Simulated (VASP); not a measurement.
Here is a VASP 6.6.1 calculation.

The input INCAR:

```
PREC = Accurate
ENCUT = 600
EDIFF = 1E-6
ISMEAR = -1
SIGMA = 0.1
LREAL = F
LASPH = T
NELM = 200
ALGO = Normal
ISIF = 2
LWAVE = F
LCHARG = F
ISPIN = 2
MAGMOM = 0 0
LORBIT = 11
LMAXMIX = 4
GGA = PS
IVDW = 12
NBANDS = 18
GGA_COMPAT = F
```

KPOINTS

```
regular mesh
0
Gamma
  9 9 9
```

File POSCAR:

```
HfN
1.0
    3.1904660000      0.0000000000      0.0000000000
    1.5952330000      2.7630246059      0.0000000000
    1.5952330000      0.9210082020      2.6050045806
Hf N
1 1
Direct
    0.0000000000      0.0000000000      0.0000000000
    0.5000000000      0.5000000000      0.5000000000
```

Potentials or basis: VASP PAW PBE potentials, release 64 (Hf_pv, N).

Launch:

```bash
$ cat potpaw_PBE.64/Hf_pv/POTCAR potpaw_PBE.64/N/POTCAR > POTCAR
$ mpirun -np 1 vasp_std > vasp.out
```

Q: Estimate the net moment.

A: 0.00 μB per cell.

Q: Predict the pressure.

A: -9.7 GPa.

Q: What does it give for the dispersion energy per atom?

A: -0.390 eV.

Caveat: three body term missing; the cell stands under tension; no moment was typed at the start, so none could form; the PAW data sets were made with another functional, which shifts forces and pressure a little.

The PBEsol+D3(BJ) single point behind this (2 atoms in its input) took 35 s on one MPI rank of Intel Xeon (Emerald Rapids). The host was shared with other jobs, which can slow a run.
